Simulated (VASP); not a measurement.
A run of VASP 6.6.1 is set up as follows.

The input INCAR:

```
PREC = Accurate ; ENCUT = 500
EDIFF = 1E-7 ; ISMEAR = 0
SIGMA = 0.1 ; LREAL = False
LASPH = True ; NELM = 120
ALGO = Normal ; ISIF = 3
LWAVE = False ; LCHARG = False
GGA = PE ; IBRION = 2
NSW = 90 ; EDIFFG = -0.04
GGA_COMPAT = False ; NELMIN = 4
```

The input KPOINTS:

```
regular mesh
0
Gamma
  4 4 4
```

The input POSCAR:

```
InAu2
1.0
    0.0000000000      3.4922895500      3.4922895500
    3.4922895500      0.0000000000      3.4922895500
    3.4922895500      3.4922895500      0.0000000000
In Au
1 2
Direct
    0.0000000000      0.0000000000      0.0000000000
    0.2500000000      0.2500000000      0.2500000000
    0.7500000000      0.7500000000      0.7500000000
```

Potentials or basis: VASP PAW PBE potentials, release 64 (In_d, Au).

The run is started by

```console
$ cat potpaw_PBE.64/In_d/POTCAR potpaw_PBE.64/Au/POTCAR > POTCAR
$ mpirun -np 1 vasp_std > vasp.out
```

Task: Predict the relaxed volume.

Result: 22.57 Å³/atom.

Task: Predict the space group after relaxing (to 0.1 Å).

Result: Fm-3m (No. 225).

Task: Estimate the relaxed cell.

Result: a = 4.575 Å, b = 4.575 Å, c = 4.575 Å, α = 60.00°, β = 60.00°, γ = 60.00°.

Task: Predict the band gap on the k mesh.

Result: Zero (an odd number of electrons rules out a gap without spin polarisation).

The path:
```csv
step,energy change (eV),largest force (eV/Å),pressure (GPa),volume (Å³)
1,0.0000,0.0000,-8.61,85.18
2,-0.5707,0.0000,0.15,67.72
```

Caveat: the k points lie up to 0.42 Å⁻¹ apart in the final cell, too coarse for converged energies and pressures of a metal; the volume moved by over 15 % at a fixed basis, so the end points are rough; spin-orbit coupling is left out, which moves the levels of the heavy elements.

The PBE cell relaxation behind this (3 atoms in its input) needed 41 s of wall time on one MPI rank of Intel Xeon 8481C. The host was shared with other jobs, which can slow a run.
